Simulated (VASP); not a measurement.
# Pd (Fm-3m) in VASP: a series of runs

Runs on Pd. Level: PBE. Tasks: electric field gradients.

All numbers are computed with VASP 6.6.1; they aren't measurements. Logs are shortened: lines on timing, memory, paths and dates and some standing lists are left out, and cuts for length are marked.

## (1) The cell of the first run

It takes space group Fm-3m (No. 225, cubic). Conventional cell: a = 3.865 Å, b = 3.865 Å, c = 3.865 Å, α = 90.00°, β = 90.00°, γ = 90.00°. Pd (site symmetry m-3m) has 12 Pd at 2.73 Å within 3.6 Å.

## (2) Electric field gradients, PBE (14.43 Å³/atom)

The input, INCAR:

```
SYSTEM = Pd
PREC = Accurate
ENCUT = 400
EDIFF = 1E-8
ISMEAR = -1
SIGMA = 0.08
LREAL = .FALSE.
LASPH = .TRUE.
NELM = 120
ALGO = Normal
ISIF = 2
LWAVE = .FALSE.
LCHARG = .FALSE.
GGA = PE
LEFG = .TRUE.
NBANDS = 11
GGA_COMPAT = .FALSE.
```

The input, KPOINTS:

```
regular mesh
0
G
  19 19 19
  0 0 0
```

The input, POSCAR:

```
Pd
1.0
    0.0000000000      1.9324327464      1.9324327464
    1.9324327464      0.0000000000      1.9324327464
    1.9324327464      1.9324327464      0.0000000000
Pd
1
Direct
    0.0000000000      0.0000000000      0.0000000000
```

Potentials or basis: VASP PAW PBE potentials, release 64 (Pd).

Started as:

```bash
$ cat potpaw_PBE.64/Pd/POTCAR > POTCAR
$ mpirun -np 1 vasp_std > vasp.out
```

OUTCAR:

```text
SYSTEM = Pd
   PREC = Accurate
   ENCUT = 400
   EDIFF = 1E-8
   ISMEAR = -1
   LREAL = .FALSE.
   LASPH = .TRUE.
   NELM = 120
   ISIF = 2
   GGA = PE

 ion  position               nearest neighbor table
   1  0.000  0.000  0.000-

  LATTYP: Found a face centered cubic cell.
 ALAT       =     3.8648654928

  Lattice vectors:

 A1 = (   0.0000000000,   1.9324327464,   1.9324327464)
 A2 = (   1.9324327464,   0.0000000000,   1.9324327464)
 A3 = (   1.9324327464,   1.9324327464,   0.0000000000)

Analysis of symmetry for initial positions (statically):
=====================================================================
 Subroutine PRICEL returns:
 Original cell was already a primitive cell.

 Routine SETGRP: Setting up the symmetry group for a
 face centered cubic supercell.

 Subroutine GETGRP returns: Found 48 space group operations
 (whereof 48 operations were pure point group operations)
 out of a pool of 48 trial point group operations.

The static configuration has the point symmetry O_h .

Analysis of symmetry for dynamics (positions and initial velocities):
=====================================================================
 Subroutine PRICEL returns:
 Original cell was already a primitive cell.

 Routine SETGRP: Setting up the symmetry group for a
 face centered cubic supercell.

 Subroutine GETGRP returns: Found 48 space group operations
 (whereof 48 operations were pure point group operations)
 out of a pool of 48 trial point group operations.

The dynamic configuration has the point symmetry O_h .

 Subroutine INISYM returns: Found 48 space group operations
 (whereof 48 operations are pure point group operations),
 and found     1 'primitive' translations

----------------------------------------------------------------------------------------

                                     Primitive cell

  volume of cell :      14.4326

  direct lattice vectors                    reciprocal lattice vectors
     0.000000000  1.932432746  1.932432746    -0.258741217  0.258741217  0.258741217
     1.932432746  0.000000000  1.932432746     0.258741217 -0.258741217  0.258741217
     1.932432746  1.932432746  0.000000000     0.258741217  0.258741217 -0.258741217

  length of vectors
     2.732872598  2.732872598  2.732872598     0.448152933  0.448152933  0.448152933

  position of ions in fractional coordinates (direct lattice)
     0.000000000  0.000000000  0.000000000

  ion indices of the primitive-cell ions
   primitive index   ion index
                 1           1

----------------------------------------------------------------------------------------

 KPOINTS: regular mesh

Automatic generation of k-mesh.
 Grid dimensions read from file:
 generate k-points for:   19   19   19

 Generating k-lattice:

  Cartesian coordinates                     Fractional coordinates (reciprocal lattice)
    -0.013617959  0.013617959  0.013617959     0.052631579  0.000000000  0.000000000
     0.013617959 -0.013617959  0.013617959     0.000000000  0.052631579  0.000000000
     0.013617959  0.013617959 -0.013617959     0.000000000  0.000000000  0.052631579

  Length of vectors
     0.023586996  0.023586996  0.023586996

  Shift w.r.t. Gamma in fractional coordinates (k-lattice)
     0.000000000  0.000000000  0.000000000

 Subroutine IBZKPT returns following result:
 ===========================================

 Found    220 irreducible k-points:

 Following reciprocal coordinates:
            Coordinates               Weight
  0.000000  0.000000  0.000000      1.000000
  0.052632  0.000000  0.000000      8.000000
  0.105263  0.000000  0.000000      8.000000
  0.157895  0.000000  0.000000      8.000000
  0.210526  0.000000  0.000000      8.000000
  0.263158  0.000000  0.000000      8.000000
[... 16 lines left out ...]
 -0.315789  0.052632  0.000000     24.000000
 -0.263158  0.052632  0.000000     24.000000
 [... further k-points ...]
   k-points           NKPTS =    220   k-points in BZ     NKDIM =    220   number of bands    NBANDS=     11
   number of dos      NEDOS =    301   number of ions     NIONS =      1
   total plane-waves  NPLWV =   5832
   dimension x,y,z NGX =    18 NGY =   18 NGZ =   18
   dimension x,y,z NGXF=    36 NGYF=   36 NGZF=   36
   ions per type =               1
   NGX,Y,Z   is equivalent  to a cutoff of  10.95, 10.95, 10.95 a.u.
   NGXF,Y,Z  is equivalent  to a cutoff of  21.90, 21.90, 21.90 a.u.
 SYSTEM =  Pd
   PREC   = accura    normal or accurate (medium, high low for compatibility)
   ISTART =      0    job   : 0-new  1-cont  2-samecut
   ICHARG =      2    charge: 1-file 2-atom 10-const
   ISPIN  =      1    spin polarized calculation?
   LNONCOLLINEAR =      F non collinear calculations
   LSORBIT =      F    spin-orbit coupling
   LASPH  =      T    aspherical Exc in radial PAW
   ENCUT  =  400.0 eV  29.40 Ry    5.42 a.u.   4.46  4.46  4.46*2*pi/ulx,y,z
   NELM   =    120;   NELMIN=  2; NELMDL= -5     # of ELM steps
   EDIFF  = 0.1E-07   stopping-criterion for ELM
   LREAL  =      F    real-space projection
   EDIFFG = 0.1E-06   stopping-criterion for IOM
   NSW    =      0    number of steps for IOM
   IBRION =     -1    ionic relax: 0-MD 1-quasi-New 2-CG
   NFREE  =      0    steps in history (QN), initial steepest desc. (CG)
   ISIF   =      2    stress and relaxation
   ISYM   =      2    0-nonsym 1-usesym 2-fastsym
   POTIM  = 0.5000    time-step for ionic-motion
   TEBEG  =    0.0;   TEEND  =   0.0 temperature during run
   PSTRESS=    0.0 pullay stress
   NELECT =      10.0000    total number of electrons
   NUPDOWN=      -1.0000    fix difference up-down
   EMIN   =  10.00;   EMAX   =-10.00  energy-range for DOS
   EFERMI =   0.00;   METHOD = LEGACY
   ISMEAR =    -1;   SIGMA  =   0.08  broadening in eV -4-tet -1-fermi 0-gaus
   EFERMI_NEDOS =   21; number of points for ismear=-14 and -15
   IALGO  =     38    algorithm
   IMIX   =      4    mixing-type and parameters
     AMIX     =   0.40;   BMIX     =  1.00
     AMIX_MAG =   1.60;   BMIX_MAG =  1.00
  volume/ion in A,a.u.               =      14.43        97.40
  Fermi-wavevector in a.u.,A,eV,Ry     =   1.448640  2.737532 28.552609  2.098558
  Thomas-Fermi vector in A             =   2.566458
   LORBIT       =      0    0 simple, 1 ext, 2 COOP (PROOUT), +10 PAW based schemes
   GGA     = PE    functional components
   LHFCALC =     F    Hartree Fock is set to
   AEXX    =    0.0000 exact exchange contribution
   IVDW    =     0    specifies the selected vdW correction
   LEPSILON=     F    determine dielectric tensor
   LRPA    =     F    only Hartree local field effects (RPA)
 non-spin polarized calculation
  energy-cutoff  :      400.00
  volume of cell :       14.43
 maximum number of plane-waves:       276
 NGX is ok and might be reduce to    18
   NGX =  9   NGY =  9   NGZ =  9

 number of electron      10.0000000 magnetization

 Free energy of the ion-electron system (eV)
  ---------------------------------------------------
  ext. energy  EPLUGINS =         0.00000000
  ---------------------------------------------------
  free energy    TOTEN  =        -5.20849949 eV

  energy without entropy =       -5.16503014  energy(sigma->0) =       -5.18676481

 E-fermi :  10.1839     XC(G=0): -13.3210

 val. band max:       10.1796092433   @ k =   0.4211   0.4211   0.0000
 cond. band min:      10.1874086247   @ k =   0.4737   0.1579   0.0000
 fundamental gap:      0.0077993814
 Fermi energy:        10.1839347823

 k-point     1 :       0.0000    0.0000    0.0000
  band No.  band energies     occupation
      1       2.8457      2.00000
      2       7.2207      2.00000
      3       7.2207      2.00000
      4       7.2207      2.00000
      5       8.8888      2.00000
      6       8.8888      2.00000
      7      27.3589      0.00000
      8      32.2588      0.00000
      9      32.2588      0.00000
     10      32.2588      0.00000
     11      36.3174      0.00000

 k-point     2 :       0.0526    0.0000    0.0000
  band No.  band energies     occupation
      1       2.9487      2.00000
      2       7.1828      2.00000
      3       7.2571      2.00000
      4       7.2571      2.00000
      5       8.8701      2.00000
      6       8.8701      2.00000
      7      27.4744      0.00000
      8      31.5658      0.00000
      9      32.3816      0.00000
     10      32.3816      0.00000
     11      36.3517      0.00000
[... 295 lines left out ...]
 k-point    24 :      -0.2632    0.0526    0.0000
  band No.  band energies     occupation
      1       4.7977      2.00000
      2       7.2994      2.00000
      3       7.5307      2.00000
      4       7.5324      2.00000
      5       8.9788      2.00000
      6       9.5467      1.99931
      7      23.8035      0.00000
      8      28.2055      0.00000
      9      32.4406      0.00000
     10      35.3225      0.00000
     11      35.4902      0.00000

 [... further k-points ...]
[... 5 lines left out ...]
  --------------------------------------------------------------------------------------
  -------------------------------------------------------------------------------------
  Total        1.0256994      1.0256994      1.0256994      0.0000000      0.0000000      0.0000000
  in kB      113.8642837    113.8642837    113.8642837      0.0000000      0.0000000      0.0000000
  external PRESSURE =     113.8642837 kB  Pullay stress =       0.0000000 kB

 VOLUME and BASIS-vectors are now :
 -----------------------------------------------------------------------------
  energy-cutoff  :      400.00
  volume of cell :       14.43
      direct lattice vectors                 reciprocal lattice vectors
     0.000000000  1.932432746  1.932432746    -0.258741217  0.258741217  0.258741217
     1.932432746  0.000000000  1.932432746     0.258741217 -0.258741217  0.258741217
     1.932432746  1.932432746  0.000000000     0.258741217  0.258741217 -0.258741217

 POSITION                                       TOTAL-FORCE (eV/Angst)
 -----------------------------------------------------------------------------------
      0.00000      0.00000      0.00000         0.000000      0.000000     -0.000000
 -----------------------------------------------------------------------------------
    total drift:                                0.000000     -0.000000     -0.000000

  FREE ENERGIE OF THE ION-ELECTRON SYSTEM (eV)
  ---------------------------------------------------
  free  energy   TOTEN  =        -5.2084994926 eV

  energy  without entropy=       -5.1650301360  energy(sigma->0) =       -5.18676481

 Electric field gradients (V/A^2)
---------------------------------------------------------------------
 ion       V_xx      V_yy      V_zz      V_xy      V_xz      V_yz
---------------------------------------------------------------------
   1      -0.000    -0.000    -0.000     0.001     0.001     0.001
---------------------------------------------------------------------

 Electric field gradients after diagonalization (V/A^2)
 (convention: |V_zz| > |V_xx| > |V_yy|)
----------------------------------------------------------------------
 ion       V_xx      V_yy      V_zz     asymmetry (V_yy - V_xx)/ V_zz
----------------------------------------------------------------------
   1      -0.001    -0.001     0.001       0.000
----------------------------------------------------------------------

           NMR quadrupolar parameters

 Cq : quadrupolar parameter    Cq=e*Q*V_zz/h
 eta: asymmetry parameters     (V_yy - V_xx)/ V_zz
 Q  : nuclear electric quadrupole moment in mb (millibarn)
----------------------------------------------------------------------
 ion       Cq(MHz)       eta       Q (mb)
----------------------------------------------------------------------
   1       0.000       0.000       1.000
----------------------------------------------------------------------
```

Run time: 26 s. Hardware: 1 thread of Intel Xeon (Emerald Rapids), shared host; peak memory 0.13 GiB.

What came out:

| Item | Value |
| --- | --- |
| Free energy | -5.2085 eV |
| Pressure | 11.4 GPa |
| Band gap on the k mesh | zero (bands 5 and 6 overlap by 1.63 eV) |
| Largest electric field gradient by atom | under 0.05 V/Å² on every atom |

Levels at points of the mesh, in eV from the Fermi level:
| k point | band 1 | band 2 | band 3 | band 4 | band 5 | band 6 | band 7 | band 8 | band 9 | band 10 |
| --- | --- | --- | --- | --- | --- | --- | --- | --- | --- | --- |
| (0.00, 0.00, 0.00) | -7.34 | -2.96 | -2.96 | -2.96 | -1.30 | -1.30 | 17.17 | 22.07 | 22.07 | 22.07 |

Caveat: the cell stands under pressure.

## (3) Electric field gradients, PBE

This run uses another cell than the first one, of 15.35 Å³/atom.

The input, INCAR:

```
  ALGO = Normal
  EDIFF = 1E-8
  ENCUT = 400
  GGA = PE
  GGA_COMPAT = F
  ISIF = 2
  ISMEAR = -1
  LASPH = T
  LCHARG = F
  LEFG = T
  LREAL = F
  LWAVE = F
  NBANDS = 11
  NELM = 120
  PREC = Accurate
  SIGMA = 0.08
```

The input, KPOINTS:

```
k-points
0
Gamma
  19 19 19
```

The input, POSCAR:

```
Pd
1.0
    0.0000000000      1.9723536510      1.9723536510
    1.9723536510      0.0000000000      1.9723536510
    1.9723536510      1.9723536510      0.0000000000
Pd
1
Direct
    0.0000000000      0.0000000000      0.0000000000
```

Potentials or basis: VASP PAW PBE potentials, release 64 (Pd).

Started as:

```bash
$ cat potpaw_PBE.64/Pd/POTCAR > POTCAR
$ mpirun -np 1 vasp_std > vasp.out
```

OUTCAR:

```text
EDIFF = 1E-8
   ENCUT = 400
   GGA = PE
   ISIF = 2
   ISMEAR = -1
   LASPH = T
   LREAL = F
   NELM = 120
   PREC = Accurate

 ion  position               nearest neighbor table
   1  0.000  0.000  0.000-

  LATTYP: Found a face centered cubic cell.
 ALAT       =     3.9447073020

  Lattice vectors:

 A1 = (   0.0000000000,   1.9723536510,   1.9723536510)
[... 543 lines left out ...]
 -----------------------------------------------------------------------------------
    total drift:                                0.000000      0.000000     -0.000000

  FREE ENERGIE OF THE ION-ELECTRON SYSTEM (eV)
  ---------------------------------------------------
  free  energy   TOTEN  =        -5.2402143948 eV

  energy  without entropy=       -5.1942277508  energy(sigma->0) =       -5.21722107

 Electric field gradients (V/A^2)
---------------------------------------------------------------------
 ion       V_xx      V_yy      V_zz      V_xy      V_xz      V_yz
---------------------------------------------------------------------
   1       0.000     0.000     0.000     0.000     0.000     0.000
---------------------------------------------------------------------

 Electric field gradients after diagonalization (V/A^2)
 (convention: |V_zz| > |V_xx| > |V_yy|)
----------------------------------------------------------------------
 ion       V_xx      V_yy      V_zz     asymmetry (V_yy - V_xx)/ V_zz
----------------------------------------------------------------------
   1      -0.000    -0.000     0.000       0.000
----------------------------------------------------------------------

           NMR quadrupolar parameters

 Cq : quadrupolar parameter    Cq=e*Q*V_zz/h
 eta: asymmetry parameters     (V_yy - V_xx)/ V_zz
 Q  : nuclear electric quadrupole moment in mb (millibarn)
----------------------------------------------------------------------
 ion       Cq(MHz)       eta       Q (mb)
----------------------------------------------------------------------
   1       0.000       0.000       1.000
----------------------------------------------------------------------
```

Run time: 31 s. Hardware: 1 thread of Intel Xeon (Emerald Rapids), shared host; peak memory 0.13 GiB.

What came out:

| Item | Value |
| --- | --- |
| Free energy | -5.2402 eV |
| Pressure | -0.6 GPa |
| Band gap on the k mesh | zero (bands 5 and 6 overlap by 1.47 eV) |
| Largest electric field gradient by atom | under 0.05 V/Å² on every atom |

Levels at points of the mesh, in eV from the Fermi level:
```
           k point  band 2  band 3  band 4  band 5  band 6  band 7  band 8  band 9
(0.00, 0.00, 0.00)   -2.69   -2.69   -2.69   -1.18   -1.18   17.14   21.69   21.69
```

(Continued in part 2 of 2.)
